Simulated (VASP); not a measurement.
# Al in VASP: single point with PBE

Aim: the single point of Al with PBE.

Everything below comes from runs of VASP 6.6.1. Logs are shortened: lines on timing, memory, paths and dates and some standing lists are left out, and cuts for length are marked.

## 1. The cell of the first run

The cell holds a slab with vacuum, 8 atoms: a = 4.019 Å, b = 4.019 Å, c = 29.455 Å, α = 90.00°, β = 90.00°, γ = 90.00°.

## 2. Single point, PBE

Contents of INCAR:

```
  PREC = Accurate
  ENCUT = 400
  EDIFF = 1E-6
  ISMEAR = 1
  SIGMA = 0.1
  LREAL = False
  LASPH = True
  NELM = 120
  ALGO = Normal
  ISIF = 2
  LWAVE = False
  LCHARG = False
  LDIPOL = True
  IDIPOL = 3
  DIPOL = 0.5 0.5 0.685
  GGA = PE
  NBANDS = 22
  GGA_COMPAT = False
  NELMDL = -8
```

Contents of KPOINTS:

```
Automatic mesh
0
Gamma
  14 14 1
```

Contents of POSCAR:

```
Al
1.0
    4.0194531623      0.0000000000      0.0000000000
    0.0000000000      4.0194531623      0.0000000000
    0.0000000000      0.0000000000     29.4547966621
Al
8
Direct
    0.5000000000      0.5000000000      0.5557652020
    0.0000000000      0.0000000000      0.5906122445
    0.0000000000      0.5000000000      0.6539106496
    0.5000000000      0.0000000000      0.6539106496
    0.5000000000      0.5000000000      0.7220557745
    0.0000000000      0.0000000000      0.7239420412
    0.0000000000      0.5000000000      0.7915892746
    0.5000000000      0.0000000000      0.7915892746
```

Potentials or basis: VASP PAW PBE potentials, release 64 (Al).

The run is started by

```bash
cat potpaw_PBE.64/Al/POTCAR > POTCAR
mpirun -np 1 vasp_std > vasp.out
```

OUTCAR:

```text
PREC = Accurate
   ENCUT = 400
   EDIFF = 1E-6
   ISMEAR = 1
   LREAL = False
   LASPH = True
   NELM = 120
   ISIF = 2
   GGA = PE
   NELMDL = -8

 ion  position               nearest neighbor table
   1  0.500  0.500  0.556-   2 3.02   2 3.02   2 3.02   2 3.02
   2  0.000  0.000  0.591-   3 2.74   4 2.74   3 2.74   4 2.74   1 3.02   1 3.02   1 3.02   1 3.02

   3  0.000  0.500  0.654-   2 2.74   2 2.74   5 2.84   5 2.84   4 2.84   4 2.84   4 2.84   4 2.84
                             6 2.88   6 2.88
   4  0.500  0.000  0.654-   2 2.74   2 2.74   5 2.84   5 2.84   3 2.84   3 2.84   3 2.84   3 2.84
                             6 2.88   6 2.88
   5  0.500  0.500  0.722-   3 2.84   4 2.84   4 2.84   3 2.84   6 2.84   6 2.84   6 2.84   6 2.84
                             7 2.87   8 2.87   7 2.87   8 2.87
   6  0.000  0.000  0.724-   7 2.83   8 2.83   7 2.83   8 2.83   5 2.84   5 2.84   5 2.84   5 2.84
                             4 2.88   3 2.88   4 2.88   3 2.88
   7  0.000  0.500  0.792-   6 2.83   6 2.83   8 2.84   8 2.84   8 2.84   8 2.84   5 2.87   5 2.87

   8  0.500  0.000  0.792-   6 2.83   6 2.83   7 2.84   7 2.84   7 2.84   7 2.84   5 2.87   5 2.87

  LATTYP: Found a simple tetragonal cell.
 ALAT       =     4.0194531623
 C/A-ratio  =     7.3280606771

  Lattice vectors:

 A1 = (   4.0194531623,   0.0000000000,   0.0000000000)
 A2 = (   0.0000000000,   4.0194531623,   0.0000000000)
 A3 = (   0.0000000000,   0.0000000000,  29.4547966621)

Analysis of symmetry for initial positions (statically):
=====================================================================
 Subroutine PRICEL returns:
 Original cell was already a primitive cell.

 Routine SETGRP: Setting up the symmetry group for a
 simple tetragonal supercell.

 Subroutine GETGRP returns: Found  8 space group operations
 (whereof  8 operations were pure point group operations)
 out of a pool of 16 trial point group operations.

The static configuration has the point symmetry C_4v.

Analysis of symmetry for dynamics (positions and initial velocities):
=====================================================================
 Subroutine PRICEL returns:
 Original cell was already a primitive cell.

 Routine SETGRP: Setting up the symmetry group for a
 simple tetragonal supercell.

 Subroutine GETGRP returns: Found  8 space group operations
 (whereof  8 operations were pure point group operations)
 out of a pool of 16 trial point group operations.

The dynamic configuration has the point symmetry C_4v.

 Subroutine INISYM returns: Found  8 space group operations
 (whereof  8 operations are pure point group operations),
 and found     1 'primitive' translations

----------------------------------------------------------------------------------------

                                     Primitive cell

  volume of cell :     475.8718

  direct lattice vectors                    reciprocal lattice vectors
     4.019453162  0.000000000  0.000000000     0.248790062  0.000000000  0.000000000
     0.000000000  4.019453162  0.000000000     0.000000000  0.248790062  0.000000000
     0.000000000  0.000000000 29.454796662     0.000000000  0.000000000  0.033950328

  length of vectors
     4.019453162  4.019453162 29.454796662     0.248790062  0.248790062  0.033950328

  position of ions in fractional coordinates (direct lattice)
     0.500000000  0.500000000  0.555765202
     0.000000000  0.000000000  0.590612245
     0.000000000  0.500000000  0.653910650
     0.500000000  0.000000000  0.653910650
     0.500000000  0.500000000  0.722055774
     0.000000000  0.000000000  0.723942041
     0.000000000  0.500000000  0.791589275
     0.500000000  0.000000000  0.791589275

  ion indices of the primitive-cell ions
   primitive index   ion index
                 1           1
                 2           2
                 3           3
                 4           4
                 5           5
                 6           6
                 7           7
                 8           8

----------------------------------------------------------------------------------------

 KPOINTS: Automatic mesh

Automatic generation of k-mesh.
 Grid dimensions read from file:
 generate k-points for:   14   14    1

 Generating k-lattice:

  Cartesian coordinates                     Fractional coordinates (reciprocal lattice)
     0.017770719  0.000000000  0.000000000     0.071428571  0.000000000  0.000000000
     0.000000000  0.017770719  0.000000000     0.000000000  0.071428571  0.000000000
     0.000000000  0.000000000  0.033950328     0.000000000  0.000000000  1.000000000

  Length of vectors
     0.017770719  0.017770719  0.033950328

  Shift w.r.t. Gamma in fractional coordinates (k-lattice)
     0.000000000  0.000000000  0.000000000

 Subroutine IBZKPT returns following result:
 ===========================================

 Found     36 irreducible k-points:

 Following reciprocal coordinates:
            Coordinates               Weight
  0.000000  0.000000  0.000000      1.000000
  0.071429  0.000000  0.000000      4.000000
  0.142857  0.000000  0.000000      4.000000
  0.214286  0.000000  0.000000      4.000000
  0.285714  0.000000  0.000000      4.000000
  0.357143  0.000000  0.000000      4.000000
[... 16 lines left out ...]
  0.285714  0.214286  0.000000      8.000000
  0.357143  0.214286  0.000000      8.000000
 [... further k-points ...]
   k-points           NKPTS =     36   k-points in BZ     NKDIM =     36   number of bands    NBANDS=     22
   number of dos      NEDOS =    301   number of ions     NIONS =      8
   total plane-waves  NPLWV = 150528
   dimension x,y,z NGX =    28 NGY =   28 NGZ =  192
   dimension x,y,z NGXF=    56 NGYF=   56 NGZF=  384
   ions per type =               8
   NGX,Y,Z   is equivalent  to a cutoff of  11.58, 11.58, 10.84 a.u.
   NGXF,Y,Z  is equivalent  to a cutoff of  23.16, 23.16, 21.67 a.u.
 SYSTEM =  unknown system
   PREC   = accura    normal or accurate (medium, high low for compatibility)
   ISTART =      0    job   : 0-new  1-cont  2-samecut
   ICHARG =      2    charge: 1-file 2-atom 10-const
   ISPIN  =      1    spin polarized calculation?
   LNONCOLLINEAR =      F non collinear calculations
   LSORBIT =      F    spin-orbit coupling
   LASPH  =      T    aspherical Exc in radial PAW
   ENCUT  =  400.0 eV  29.40 Ry    5.42 a.u.   6.55  6.55 48.03*2*pi/ulx,y,z
   NELM   =    120;   NELMIN=  2; NELMDL= -8     # of ELM steps
   EDIFF  = 0.1E-05   stopping-criterion for ELM
   LREAL  =      F    real-space projection
   EDIFFG = 0.1E-04   stopping-criterion for IOM
   NSW    =      0    number of steps for IOM
   IBRION =     -1    ionic relax: 0-MD 1-quasi-New 2-CG
   NFREE  =      0    steps in history (QN), initial steepest desc. (CG)
   ISIF   =      2    stress and relaxation
   ISYM   =      2    0-nonsym 1-usesym 2-fastsym
   POTIM  = 0.5000    time-step for ionic-motion
   TEBEG  =    0.0;   TEEND  =   0.0 temperature during run
   PSTRESS=    0.0 pullay stress
   NELECT =      24.0000    total number of electrons
   NUPDOWN=      -1.0000    fix difference up-down
   EMIN   =  10.00;   EMAX   =-10.00  energy-range for DOS
   EFERMI =   0.00;   METHOD = LEGACY
   ISMEAR =     1;   SIGMA  =   0.10  broadening in eV -4-tet -1-fermi 0-gaus
   EFERMI_NEDOS =   21; number of points for ismear=-14 and -15
   IALGO  =     38    algorithm
   IMIX   =      4    mixing-type and parameters
     AMIX     =   0.40;   BMIX     =  1.00
     AMIX_MAG =   1.60;   BMIX_MAG =  1.00
  volume/ion in A,a.u.               =      59.48       401.42
  Fermi-wavevector in a.u.,A,eV,Ry     =   0.604851  1.143003  4.977624  0.365845
  Thomas-Fermi vector in A             =   1.658358
   LORBIT       =      0    0 simple, 1 ext, 2 COOP (PROOUT), +10 PAW based schemes
   GGA     = PE    functional components
   LHFCALC =     F    Hartree Fock is set to
   AEXX    =    0.0000 exact exchange contribution
   IVDW    =     0    specifies the selected vdW correction
   LEPSILON=     F    determine dielectric tensor
   LRPA    =     F    only Hartree local field effects (RPA)
 non-spin polarized calculation
 Methfessel and Paxton  Order N= 1 SIGMA  =   0.10
  energy-cutoff  :      400.00
  volume of cell :      475.87
 maximum number of plane-waves:      8753
 NGX is ok and might be reduce to    28

 dipolmoment           0.000000      0.000000     -0.140805 electrons x Angstroem

 number of electron      24.0000000 magnetization

 dipolmoment           0.000000      0.000000      0.034210 electrons x Angstroem

 Free energy of the ion-electron system (eV)
  ---------------------------------------------------
  ext. energy  EPLUGINS =         0.00000000
  ---------------------------------------------------
  free energy    TOTEN  =       -27.52814608 eV

  energy without entropy =      -27.52810987  energy(sigma->0) =      -27.52813401

 E-fermi :  -0.6624     XC(G=0):  -3.5994

 val. band max:       -0.6791912252   @ k =   0.4286   0.2857   0.0000
 cond. band min:      -0.6585105627   @ k =   0.0714   0.0714   0.0000
 fundamental gap:      0.0206806625
 Fermi energy:        -0.6623867244

 k-point     1 :       0.0000    0.0000    0.0000
  band No.  band energies     occupation
      1     -11.2352      2.00000
      2      -9.6383      2.00000
      3      -7.7328      2.00000
      4      -5.3761      2.00000
      5      -3.1443      2.00000
      6      -2.9924      2.00000
[... 14 lines left out ...]
     21       2.5134      0.00000
     22       3.1545      0.00000

 k-point     2 :       0.0714    0.0000    0.0000
  band No.  band energies     occupation
      1     -11.1887      2.00000
      2      -9.5925      2.00000
      3      -7.6873      2.00000
      4      -5.3341      2.00000
      5      -3.6830      2.00000
      6      -3.0950      2.00000
[... 14 lines left out ...]
     21       2.5508      0.00000
     22       3.2050      0.00000

 k-point     3 :       0.1429    0.0000    0.0000
  band No.  band energies     occupation
      1     -11.0493      2.00000
      2      -9.4552      2.00000
      3      -7.5509      2.00000
      4      -5.2188      2.00000
      5      -4.6937      2.00000
      6      -3.2434      2.00000
[... 14 lines left out ...]
     21       3.1349      0.00000
     22       3.2079      0.00000

 k-point     4 :       0.2143    0.0000    0.0000
  band No.  band energies     occupation
      1     -10.8173      2.00000
      2      -9.2272      2.00000
      3      -7.3244      2.00000
      4      -5.7258      2.00000
      5      -4.9925      2.00000
      6      -4.1190      2.00000
[... 14 lines left out ...]
     21       2.8549      0.00000
     22       3.3942      0.00000

 k-point     5 :       0.2857    0.0000    0.0000
  band No.  band energies     occupation
      1     -10.4934      2.00000
      2      -8.9099      2.00000
      3      -7.0139      2.00000
      4      -6.6436      2.00000
      5      -5.1547      2.00000
      6      -4.5751      2.00000
[... 417 lines left out ...]
 k-point    22 :       0.2143    0.2143    0.0000
  band No.  band energies     occupation
      1     -10.4007      2.00000
      2      -8.8172      2.00000
      3      -6.9172      2.00000
      4      -5.3467      2.00000
      5      -5.3077      2.00000
      6      -4.6026      2.00000
[... 14 lines left out ...]
     21       2.8490      0.00000
     22       3.4130      0.00000

 k-point    23 :       0.2857    0.2143    0.0000
  band No.  band energies     occupation
      1     -10.0778      2.00000
      2      -8.5008      2.00000
      3      -6.6078      2.00000
      4      -6.2404      2.00000
      5      -5.0311      2.00000
      6      -4.7318      2.00000
[... 14 lines left out ...]
     21       3.4744      0.00000
     22       3.7793      0.00000

 k-point    24 :       0.3571    0.2143    0.0000
  band No.  band energies     occupation
      1      -9.6641      2.00000
      2      -8.1014      2.00000
      3      -7.0963      2.00000
      4      -6.1925      2.00000
      5      -5.5401      2.00000
      6      -4.6076      2.00000
[... 14 lines left out ...]
     21       3.5965      0.00000
     22       3.8882      0.00000

 [... further k-points ...]

------------------------ aborting loop because EDIFF is reached ----------------------------------------

 vacuum level on the upper side and lower side of the slab       (xc-potential included)         0.060        -0.313

  FORCE on cell =-STRESS in cart. coord.  units (eV):
  Direction    XX          YY          ZZ          XY          YZ          ZX
  --------------------------------------------------------------------------------------
  -------------------------------------------------------------------------------------
  Total       -3.2778177     -3.2778177     -0.4429378      0.0000000      0.0000000      0.0000000
  in kB      -11.0358404    -11.0358404     -1.4912942      0.0000000      0.0000000      0.0000000
  external PRESSURE =      -7.8543250 kB  Pullay stress =       0.0000000 kB

 VOLUME and BASIS-vectors are now :
 -----------------------------------------------------------------------------
  energy-cutoff  :      400.00
  volume of cell :      475.87
      direct lattice vectors                 reciprocal lattice vectors
     4.019453162  0.000000000  0.000000000     0.248790062  0.000000000  0.000000000
     0.000000000  4.019453162  0.000000000     0.000000000  0.248790062  0.000000000
     0.000000000  0.000000000 29.454796662     0.000000000  0.000000000  0.033950328

 POSITION                                       TOTAL-FORCE (eV/Angst)
 -----------------------------------------------------------------------------------
      2.00973      2.00973     16.36995        -0.000000      0.000000      0.902394
      0.00000      0.00000     17.39636         0.000000      0.000000     -0.751725
      0.00000      2.00973     19.26081         0.000000     -0.000000     -0.144768
      2.00973      0.00000     19.26081         0.000000      0.000000     -0.144768
      2.00973      2.00973     21.26801         0.000000     -0.000000      0.010990
      0.00000      0.00000     21.32357         0.000000     -0.000000     -0.121950
      0.00000      2.00973     23.31610         0.000000      0.000000      0.124914
      2.00973      0.00000     23.31610         0.000000     -0.000000      0.124914
 -----------------------------------------------------------------------------------
    total drift:                               -0.000000     -0.000000     -0.000015

  FREE ENERGIE OF THE ION-ELECTRON SYSTEM (eV)
  ---------------------------------------------------
  free  energy   TOTEN  =       -27.5281460786 eV

  energy  without entropy=      -27.5281098733  energy(sigma->0) =      -27.52813401

 vacuum level on the upper side and lower side of the slab         3.473         3.093
```

Run time: 6.7 min. Hardware: 1 thread of Intel Xeon (Emerald Rapids), shared host; peak memory 0.49 GiB.

Results:

- Free energy: -27.5281 eV
- Largest force: 0.902 eV/Å
- Band gap on the k mesh: zero (bands 12 and 13 overlap by 1.82 eV)

Forces on the atoms (eV/Å):
```
Al   0.000  0.000  0.902
Al   0.000  0.000 -0.752
Al   0.000  0.000 -0.145
Al   0.000  0.000 -0.145
Al   0.000  0.000  0.011
Al   0.000  0.000 -0.122
Al   0.000  0.000  0.125
Al   0.000  0.000  0.125
```

Levels at points of the mesh, in eV from the Fermi level:
```tsv
k point	band 10	band 11	band 12	band 13	band 14	band 15
(0.00, 0.00, 0.00)	-0.82	-0.75	0.43	0.71	0.76	1.02
(0.50, 0.00, 0.00)	-0.34	-0.15	-0.14	1.01	1.27	1.32
(0.50, 0.50, 0.00)	-2.65	-2.57	-2.57	-0.23	-0.23	-0.21
```

The gap in the log of VASP goes by the Fermi energy; the results here count the filled bands.